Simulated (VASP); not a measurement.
# Ag3Pd13: single point with PBEsol

Ag3Pd13:

```
Ag Pd
1.0
    -3.92909   -3.92909    3.92909
     3.92909    3.92909    3.92909
    -3.92909    3.92909   -3.92909
Ag Pd
3 13
Cartesian
  0.0000 0.0000 0.0000
  -3.9291 1.9645 -1.9645
  -3.9291 0.0000 0.0000
  -1.9645 3.9291 -1.9645
  -1.9645 1.9645 0.0000
  0.0000 3.9291 0.0000
  -3.9291 -1.9645 1.9645
  -1.9645 0.0000 1.9645
  0.0000 1.9645 1.9645
  1.9645 3.9291 1.9645
  -1.9645 -1.9645 3.9291
  0.0000 0.0000 3.9291
  1.9645 1.9645 3.9291
  -3.9291 1.9645 1.9645
  -1.9645 3.9291 1.9645
  -1.9645 1.9645 3.9291
```

```
Program             : VASP 6.6.1
Task                : single point
Functional          : PBEsol
Potentials or basis : VASP PAW PBE potentials, release 64 (Ag, Pd)
Cutoff              : 500 eV
k mesh              : 4 × 4 × 4
Occupations         : gaussian, width 0.1 eV
Spin                : no spin polarisation
```

The pressure is -3.1 GPa and the largest force is 0.335 eV/Å. The band gap on the k mesh is zero (an odd number of electrons rules out a gap without spin polarisation).

Forces in eV/Å, atoms in the order of the input:
```
Ag   0.000  0.064 -0.064
Ag   0.000  0.000  0.000
Ag   0.000 -0.064  0.064
Pd   0.149  0.134  0.268
Pd   0.149  0.268  0.134
Pd   0.000 -0.104 -0.104
Pd   0.000  0.000  0.000
Pd  -0.149  0.134  0.268
Pd   0.000  0.000  0.000
Pd   0.149 -0.134 -0.268
Pd  -0.149  0.268  0.134
Pd   0.000  0.104  0.104
Pd  -0.149 -0.268 -0.134
Pd   0.000  0.000  0.000
Pd  -0.149 -0.134 -0.268
Pd   0.149 -0.268 -0.134
```

Stress tensor (GPa, compression positive):
```
-2.67  0.00  0.00
 0.00 -3.30  0.03
 0.00  0.03 -3.30
```

Levels at points of the mesh, in eV from the Fermi level:
| k point | band 78 | band 79 | band 80 | band 81 | band 82 | band 83 | band 84 | band 85 | band 86 | band 87 |
| --- | --- | --- | --- | --- | --- | --- | --- | --- | --- | --- |
| (0.00, 0.00, 0.00) | 0.04 | 0.17 | 0.17 | 0.35 | 1.78 | 1.85 | 1.87 | 1.93 | 1.95 | 1.97 |
| (0.50, 0.00, 0.00) | -0.26 | -0.23 | -0.19 | -0.18 | -0.09 | 0.00 | 0.07 | 0.09 | 0.14 | 2.43 |
| (0.00, 0.50, 0.00) | -0.25 | -0.25 | -0.11 | -0.10 | -0.08 | -0.06 | -0.04 | 0.09 | 0.11 | 2.03 |
| (0.50, 0.00, 0.50) | -0.16 | -0.15 | -0.14 | -0.13 | -0.07 | -0.06 | -0.06 | 0.15 | 0.20 | 2.25 |
| (0.50, 0.50, 0.50) | -0.09 | -0.05 | -0.02 | 0.02 | 0.03 | 0.13 | 0.24 | 0.24 | 0.35 | 0.78 |

Run time: 15 min on 1 thread of Oxide Virtual Turin-like Processor, with other jobs on the host, peak memory 0.48 GiB.

Caveat: the cell stands under tension; the PAW data sets were made with another functional, which shifts forces and pressure a little.
